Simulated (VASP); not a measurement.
Set up this calculation in VASP 6.6.1, as the native input.

```yaml
Task: single point
Functional: HSE06
Potentials_or_basis: VASP PAW PBE potentials, release 64 (Tl_d, Ba_sv, Br)
Cutoff: 520 eV
k_mesh: 2 × 2 × 2
Occupations: gaussian, width 0.01 eV
Spin: no spin polarisation
Dipole_correction: no
Grid_for_exact_exchange_PRECFOCK: Fast
Further_INCAR_settings: ALGO = Normal; EDIFF = 1e-06; NBANDS = 30
Share_of_exact_exchange: 0.25
Screening_parameter: 0.2079 1/Å
```

The system is BaTlBr3.

```
Tl Ba Br
1.0
     6.22939    0.03115    0.00000
     0.03115    6.22939    0.00000
     0.00000    0.00000    6.22939
Tl Ba Br
1 1 3
Direct
  0.00000 0.00000 0.00000
  0.50000 0.50000 0.50000
  0.50000 0.50000 0.00000
  0.50000 0.00000 0.50000
  0.00000 0.50000 0.50000
```

This cell differs from its parent crystal: shear xy strain +1.0%.

These files were run (other wordings do the same):

POSCAR

```
BaTlBr3
1.0
    6.2293863489      0.0311469317      0.0000000000
    0.0311469317      6.2293863489      0.0000000000
    0.0000000000      0.0000000000      6.2293863489
Tl Ba Br
1 1 3
Direct
    0.0000000000      0.0000000000      0.0000000000
    0.5000000000      0.5000000000      0.5000000000
    0.5000000000      0.5000000000      0.0000000000
    0.5000000000      0.0000000000      0.5000000000
    0.0000000000      0.5000000000      0.5000000000
```

INCAR.step1

```
PREC = Accurate
ENCUT = 520
EDIFF = 1E-5
ISMEAR = 0
SIGMA = 0.01
LREAL = F
LASPH = T
NELM = 60
ALGO = Normal
ISIF = 2
LWAVE = T
LCHARG = F
NBANDS = 30
GGA = PE
```

INCAR.step2

```
PREC = Accurate
ENCUT = 520
EDIFF = 1E-6
ISMEAR = 0
SIGMA = 0.01
LREAL = F
LASPH = T
NELM = 60
ALGO = Normal
ISIF = 2
LWAVE = F
LCHARG = F
GGA = PE
LHFCALC = T
HFSCREEN = 0.2079
PRECFOCK = Fast
NBANDS = 30
ISTART = 1
```

KPOINTS

```
regular mesh
0
Gamma
  2 2 2
```

Potentials or basis: VASP PAW PBE potentials, release 64 (Tl_d, Ba_sv, Br).

The run is started by

```sh
$ cat potpaw_PBE.64/Tl_d/POTCAR potpaw_PBE.64/Ba_sv/POTCAR potpaw_PBE.64/Br/POTCAR > POTCAR
$ cp INCAR.step1 INCAR
$ mpirun -np 1 vasp_std > vasp.out
$ cp INCAR.step2 INCAR
$ mpirun -np 1 vasp_std > vasp.out
```

Results of the run:

* Pressure: 0.7 GPa
* Band gap on the k mesh: 4.05 eV (least direct gap 4.23 eV)

Caveat: the k points lie up to 0.50 Å⁻¹ apart; the cell differs from its parent crystal (shear xy strain +1.0%); the PAW data sets were made with another functional, which shifts forces and pressure a little; spin-orbit coupling is left out, which moves the levels of the heavy elements.

Run time: 4.4 min on 1 thread of AMD EPYC 9R45 96-Core Processor (Zen 5), on a shared host, peak memory 0.44 GiB.
